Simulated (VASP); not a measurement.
# AgO (P4/mmm) in VASP: density of states with PBE

Aim: the density of states of AgO with PBE.

Everything below comes from runs of VASP 6.6.1. Logs are shortened: lines on timing, memory, paths and dates and some standing lists are left out, and cuts for length are marked.

## 1. The cell of the first run

The structure is tetragonal, space group P4/mmm (No. 123). The conventional cell has a = 3.050 Å, b = 3.050 Å, c = 3.702 Å, α = 90.00°, β = 90.00°, γ = 90.00°. Within 2.9 Å of Ag (site symmetry 4/mmm) lie 4 O at 2.16 Å. O (site symmetry 4/mmm) has 4 Ag at 2.16 Å within 2.9 Å.

## 2. Density of states, PBE

Input file POSCAR:

```
AgO
1.0
    3.0495629152      0.0000000000      0.0000000000
    0.0000000000      3.0495629152      0.0000000000
    0.0000000000      0.0000000000      3.7020917659
Ag O
1 1
Direct
    0.0000000000      0.0000000000      0.0000000000
    0.5000000000      0.5000000000      0.0000000000
```

Input file INCAR.step1:

```
SYSTEM = AgO
PREC     = Accurate       ! precision mode
ENCUT    = 520            ! plane-wave cutoff, eV
EDIFF    = 1E-6           ! SCF threshold, eV
ISMEAR   = 0              ! smearing method
SIGMA    = 0.1            ! smearing width, eV
LREAL    = .FALSE.        ! projectors in reciprocal space
LASPH    = .TRUE.         ! aspherical terms in the spheres
NELM     = 100            ! most SCF steps
ALGO     = Normal         ! electronic algorithm
ISIF     = 2              ! what is computed and relaxed
LWAVE    = .FALSE.        ! write WAVECAR
LCHARG   = .TRUE.         ! write CHGCAR
LMAXMIX  = 4              ! l up to which the mixer works
GGA      = PE             ! functional
NBANDS   = 16             ! bands
```

Input file KPOINTS.step1:

```
Automatic mesh
0
G
  18 18 16
  0 0 0
```

Input file INCAR.step2:

```
SYSTEM = AgO
PREC     = Accurate       ! precision mode
ENCUT    = 520            ! plane-wave cutoff, eV
EDIFF    = 1E-6           ! SCF threshold, eV
ISMEAR   = -5             ! smearing method
SIGMA    = 0.1            ! smearing width, eV
LREAL    = .FALSE.        ! projectors in reciprocal space
LASPH    = .TRUE.         ! aspherical terms in the spheres
NELM     = 100            ! most SCF steps
ALGO     = Normal         ! electronic algorithm
ISIF     = 2              ! what is computed and relaxed
LWAVE    = .FALSE.        ! write WAVECAR
LCHARG   = .FALSE.        ! write CHGCAR
LMAXMIX  = 4              ! l up to which the mixer works
GGA      = PE             ! functional
LORBIT   = 11             ! projections on sites
NBANDS   = 16             ! bands
NEDOS    = 1001           ! points of the DOS
ICHARG   = 11             ! starting density
```

Input file KPOINTS.step2:

```
Automatic mesh
0
G
  27 27 24
  0 0 0
```

Potentials or basis: VASP PAW PBE potentials, release 64 (Ag, O).

Run with:

```console
$ cat potpaw_PBE.64/Ag/POTCAR potpaw_PBE.64/O/POTCAR > POTCAR
$ cp INCAR.step1 INCAR
$ cp KPOINTS.step1 KPOINTS
$ mpirun -np 1 vasp_std > vasp.out
$ cp INCAR.step2 INCAR
$ cp KPOINTS.step2 KPOINTS
$ mpirun -np 1 vasp_std > vasp.out
```

OUTCAR:

```text
SYSTEM = AgO
   PREC = Accurate
   ENCUT = 520
   EDIFF = 1E-6
   ISMEAR = -5
   LREAL = .FALSE.
   LASPH = .TRUE.
   NELM = 100
   ISIF = 2
   GGA = PE
   LORBIT = 11
   ICHARG = 11

 ion  position               nearest neighbor table
   1  0.000  0.000  0.000-   2 2.16   2 2.16   2 2.16   2 2.16
   2  0.500  0.500  0.000-   1 2.16   1 2.16   1 2.16   1 2.16

  LATTYP: Found a simple tetragonal cell.
 ALAT       =     3.0495629152
 C/A-ratio  =     1.2139745494

  Lattice vectors:

 A1 = (   3.0495629152,   0.0000000000,   0.0000000000)
 A2 = (   0.0000000000,   3.0495629152,   0.0000000000)
 A3 = (   0.0000000000,   0.0000000000,   3.7020917659)

Analysis of symmetry for initial positions (statically):
=====================================================================
 Subroutine PRICEL returns:
 Original cell was already a primitive cell.

 Routine SETGRP: Setting up the symmetry group for a
 simple tetragonal supercell.

 Subroutine GETGRP returns: Found 16 space group operations
 (whereof 16 operations were pure point group operations)
 out of a pool of 16 trial point group operations.

The static configuration has the point symmetry D_4h.

Analysis of symmetry for dynamics (positions and initial velocities):
=====================================================================
 Subroutine PRICEL returns:
 Original cell was already a primitive cell.

 Routine SETGRP: Setting up the symmetry group for a
 simple tetragonal supercell.

 Subroutine GETGRP returns: Found 16 space group operations
 (whereof 16 operations were pure point group operations)
 out of a pool of 16 trial point group operations.

The dynamic configuration has the point symmetry D_4h.

 Subroutine INISYM returns: Found 16 space group operations
 (whereof 16 operations are pure point group operations),
 and found     1 'primitive' translations

----------------------------------------------------------------------------------------

                                     Primitive cell

  volume of cell :      34.4288

  direct lattice vectors                    reciprocal lattice vectors
     3.049562915  0.000000000  0.000000000     0.327915845  0.000000000  0.000000000
     0.000000000  3.049562915  0.000000000     0.000000000  0.327915845  0.000000000
     0.000000000  0.000000000  3.702091766     0.000000000  0.000000000  0.270117561

  length of vectors
     3.049562915  3.049562915  3.702091766     0.327915845  0.327915845  0.270117561

  position of ions in fractional coordinates (direct lattice)
     0.000000000  0.000000000  0.000000000
     0.500000000  0.500000000  0.000000000

  ion indices of the primitive-cell ions
   primitive index   ion index
                 1           1
                 2           2

----------------------------------------------------------------------------------------

 KPOINTS: Automatic mesh

Automatic generation of k-mesh.
 Grid dimensions read from file:
 generate k-points for:   27   27   24

 Generating k-lattice:

  Cartesian coordinates                     Fractional coordinates (reciprocal lattice)
     0.012145031  0.000000000  0.000000000     0.037037037  0.000000000  0.000000000
     0.000000000  0.012145031  0.000000000     0.000000000  0.037037037  0.000000000
     0.000000000  0.000000000  0.011254898     0.000000000  0.000000000  0.041666667

  Length of vectors
     0.012145031  0.012145031  0.011254898

  Shift w.r.t. Gamma in fractional coordinates (k-lattice)
     0.000000000  0.000000000  0.000000000

 TETIRR: Found  26220 inequivalent tetrahedra from   104976

 Subroutine IBZKPT returns following result:
 ===========================================

 Found   1365 irreducible k-points:

 Following reciprocal coordinates:
            Coordinates               Weight
  0.000000  0.000000  0.000000      1.000000
  0.037037  0.000000  0.000000      4.000000
  0.074074  0.000000  0.000000      4.000000
  0.111111  0.000000  0.000000      4.000000
  0.148148  0.000000  0.000000      4.000000
  0.185185  0.000000  0.000000      4.000000
[... 16 lines left out ...]
  0.333333  0.037037  0.000000      8.000000
  0.370370  0.037037  0.000000      8.000000
 [... further k-points ...]
   k-points           NKPTS =   1365   k-points in BZ     NKDIM =   1365   number of bands    NBANDS=     16
   number of dos      NEDOS =   1001   number of ions     NIONS =      2
   total plane-waves  NPLWV =  16128
   dimension x,y,z NGX =    24 NGY =   24 NGZ =   28
   dimension x,y,z NGXF=    48 NGYF=   48 NGZF=   56
   ions per type =               1   1
   NGX,Y,Z   is equivalent  to a cutoff of  13.08, 13.08, 12.57 a.u.
   NGXF,Y,Z  is equivalent  to a cutoff of  26.17, 26.17, 25.15 a.u.
 SYSTEM =  AgO
   PREC   = accura    normal or accurate (medium, high low for compatibility)
   ISTART =      0    job   : 0-new  1-cont  2-samecut
   ICHARG =     11    charge: 1-file 2-atom 10-const
   ISPIN  =      1    spin polarized calculation?
   LNONCOLLINEAR =      F non collinear calculations
   LSORBIT =      F    spin-orbit coupling
   LASPH  =      T    aspherical Exc in radial PAW
   ENCUT  =  520.0 eV  38.22 Ry    6.18 a.u.   5.67  5.67  6.88*2*pi/ulx,y,z
   NELM   =    100;   NELMIN=  2; NELMDL=  0     # of ELM steps
   EDIFF  = 0.1E-05   stopping-criterion for ELM
   LREAL  =      F    real-space projection
[... 7 lines left out ...]
   TEBEG  =    0.0;   TEEND  =   0.0 temperature during run
   PSTRESS=    0.0 pullay stress
   NELECT =      17.0000    total number of electrons
   NUPDOWN=      -1.0000    fix difference up-down
   EMIN   =  10.00;   EMAX   =-10.00  energy-range for DOS
   EFERMI =   0.00;   METHOD = LEGACY
   ISMEAR =    -5;   SIGMA  =   0.10  broadening in eV -4-tet -1-fermi 0-gaus
   EFERMI_NEDOS =   21; number of points for ismear=-14 and -15
   IALGO  =     38    algorithm
   IMIX   =      4    mixing-type and parameters
     AMIX     =   0.40;   BMIX     =  1.00
     AMIX_MAG =   1.60;   BMIX_MAG =  1.00
  volume/ion in A,a.u.               =      17.21       116.17
  Fermi-wavevector in a.u.,A,eV,Ry     =   1.293949  2.445208 22.780274  1.674303
  Thomas-Fermi vector in A             =   2.425562
   LORBIT       =     11    0 simple, 1 ext, 2 COOP (PROOUT), +10 PAW based schemes
   GGA     = PE    functional components
   LHFCALC =     F    Hartree Fock is set to
   AEXX    =    0.0000 exact exchange contribution
   IVDW    =     0    specifies the selected vdW correction
   LEPSILON=     F    determine dielectric tensor
   LRPA    =     F    only Hartree local field effects (RPA)
 non-spin polarized calculation
 Fermi weights with tetrahedron method with Bloechl corrections
  energy-cutoff  :      520.00
  volume of cell :       34.43
 maximum number of plane-waves:       943
 NGX is ok and might be reduce to    24

 number of electron      16.9999995 magnetization

 Free energy of the ion-electron system (eV)
  ---------------------------------------------------
  ext. energy  EPLUGINS =         0.00000000
  ---------------------------------------------------
  free energy    TOTEN  =        -7.52238798 eV

  energy without entropy =       -7.52238798  energy(sigma->0) =       -7.52238798

 E-fermi :   2.4644     XC(G=0):  -9.6810

 val. band max:        2.4666225867   @ k =   0.2963   0.1852   0.2500
 cond. band min:       2.4711043191   @ k =   0.2222   0.0741   0.2500
 fundamental gap:      0.0044817325
 Fermi energy:         2.4644482181

 k-point     1 :       0.0000    0.0000    0.0000
  band No.  band energies     occupation
      1     -15.1409      2.00000
      2      -1.8876      2.00000
      3      -0.8541      2.00000
      4      -0.5001      2.00000
      5      -0.1952      2.00000
      6      -0.1952      2.00000
[... 8 lines left out ...]
     15      19.2109      0.00000
     16      23.4833      0.00000

 k-point     2 :       0.0370    0.0000    0.0000
  band No.  band energies     occupation
      1     -15.1328      2.00000
      2      -1.8969      2.00000
      3      -0.8638      2.00000
      4      -0.6756      2.00000
      5      -0.2488      2.00000
      6      -0.1942      2.00000
[... 8 lines left out ...]
     15      19.6160      0.00000
     16      23.5967      0.00000

 k-point     3 :       0.0741    0.0000    0.0000
  band No.  band energies     occupation
      1     -15.1091      2.00000
      2      -1.9324      2.00000
      3      -1.0050      2.00000
      4      -0.8903      2.00000
      5      -0.3793      2.00000
      6      -0.1913      2.00000
[... 8 lines left out ...]
     15      20.1185      0.00000
     16      23.8443      0.00000

 k-point     4 :       0.1111    0.0000    0.0000
  band No.  band energies     occupation
      1     -15.0705      2.00000
      2      -2.0137      2.00000
      3      -1.3530      2.00000
      4      -0.9223      2.00000
      5      -0.5427      2.00000
      6      -0.1866      2.00000
[... 8 lines left out ...]
     15      20.5251      0.00000
     16      23.5605      0.00000

 k-point     5 :       0.1481    0.0000    0.0000
  band No.  band energies     occupation
      1     -15.0188      2.00000
      2      -2.1615      2.00000
      3      -1.6882      2.00000
      4      -0.9383      2.00000
      5      -0.7146      2.00000
      6      -0.1805      2.00000
[... 8 lines left out ...]
     15      20.8426      0.00000
     16      23.2695      0.00000

 k-point     6 :       0.1852    0.0000    0.0000
  band No.  band energies     occupation
      1     -14.9562      2.00000
      2      -2.3772      2.00000
      3      -2.0006      2.00000
      4      -0.9226      2.00000
      5      -0.8833      2.00000
      6      -0.1731      2.00000
[... 8 lines left out ...]
     15      21.0935      0.00000
     16      23.0040      0.00000
[... 267 lines left out ...]
 k-point    21 :       0.2593    0.0370    0.0000
  band No.  band energies     occupation
      1     -14.8072      2.00000
      2      -2.9520      2.00000
      3      -2.5087      2.00000
      4      -1.1841      2.00000
      5      -0.8020      2.00000
      6      -0.1689      2.00000
[... 8 lines left out ...]
     15      21.5221      0.00000
     16      22.5804      0.00000

 k-point    22 :       0.2963    0.0370    0.0000
  band No.  band energies     occupation
      1     -14.7325      2.00000
      2      -3.2174      2.00000
      3      -2.7268      2.00000
      4      -1.3113      2.00000
      5      -0.7374      2.00000
      6      -0.1597      2.00000
[... 8 lines left out ...]
     15      21.4589      0.00000
     16      22.4664      0.00000

 k-point    23 :       0.3333    0.0370    0.0000
  band No.  band energies     occupation
      1     -14.6611      2.00000
      2      -3.4578      2.00000
      3      -2.9164      2.00000
      4      -1.4203      2.00000
      5      -0.6737      2.00000
      6      -0.1510      2.00000
[... 8 lines left out ...]
     15      21.3022      0.00000
     16      22.3991      0.00000

 k-point    24 :       0.3704    0.0370    0.0000
  band No.  band energies     occupation
      1     -14.5974      2.00000
      2      -3.6636      2.00000
      3      -3.0717      2.00000
      4      -1.5095      2.00000
      5      -0.6175      2.00000
      6      -0.1435      2.00000
[... 8 lines left out ...]
     15      21.1050      0.00000
     16      22.3689      0.00000

 [... further k-points ...]
[... 5 lines left out ...]
  --------------------------------------------------------------------------------------
  -------------------------------------------------------------------------------------
  Total       -0.1225814     -0.1225814     -0.1387903      0.0000000      0.0000000      0.0000000
  in kB       -5.7044359     -5.7044359     -6.4587313      0.0000000      0.0000000      0.0000000
  external PRESSURE =      -5.9558677 kB  Pullay stress =       0.0000000 kB

 VOLUME and BASIS-vectors are now :
 -----------------------------------------------------------------------------
  energy-cutoff  :      520.00
  volume of cell :       34.43
      direct lattice vectors                 reciprocal lattice vectors
     3.049562915  0.000000000  0.000000000     0.327915845  0.000000000  0.000000000
     0.000000000  3.049562915  0.000000000     0.000000000  0.327915845  0.000000000
     0.000000000  0.000000000  3.702091766     0.000000000  0.000000000  0.270117561

 POSITION                                       TOTAL-FORCE (eV/Angst)
 -----------------------------------------------------------------------------------
      0.00000      0.00000      0.00000         0.000000      0.000000      0.000000
      1.52478      1.52478      0.00000         0.000000      0.000000      0.000000
 -----------------------------------------------------------------------------------
    total drift:                               -0.000000     -0.000000     -0.000000

  FREE ENERGIE OF THE ION-ELECTRON SYSTEM (eV)
  ---------------------------------------------------
  free  energy   TOTEN  =        -7.5223879802 eV

  energy  without entropy=       -7.5223879802  energy(sigma->0) =       -7.52238798

 total charge

# of ion       s       p       d       tot
------------------------------------------
    1        0.339   0.277   9.105   9.722
    2        1.573   3.311   0.000   4.884
--------------------------------------------------
tot          1.912   3.589   9.105  14.606
```

It took 5.4 min on 1 thread of Intel Xeon Platinum 8259CL at 2.50GHz (Skylake/Cascade Lake), shared host; peak memory 0.81 GiB.

What came out:

* Valence electrons inside the program's atomic spheres: Ag 9.72; O 4.88

Levels at points of the mesh, in eV from the Fermi level:
```
           k point  band 5  band 6  band 7  band 8  band 9  band 10  band 11  band 12  band 13  band 14
(0.00, 0.00, 0.00)   -2.66   -2.66   -2.15   -2.15   -1.77     1.43    11.59    12.26    16.15    16.75
(0.00, 0.00, 0.50)   -2.76   -2.76   -2.56   -2.11   -2.11     4.18     4.85    16.93    18.11    18.82
```

Caveat: an odd number of electrons without spin polarisation forces a metal; a magnetic or distorted state may lie lower; tetrahedron occupations give inexact forces and stress in metals.
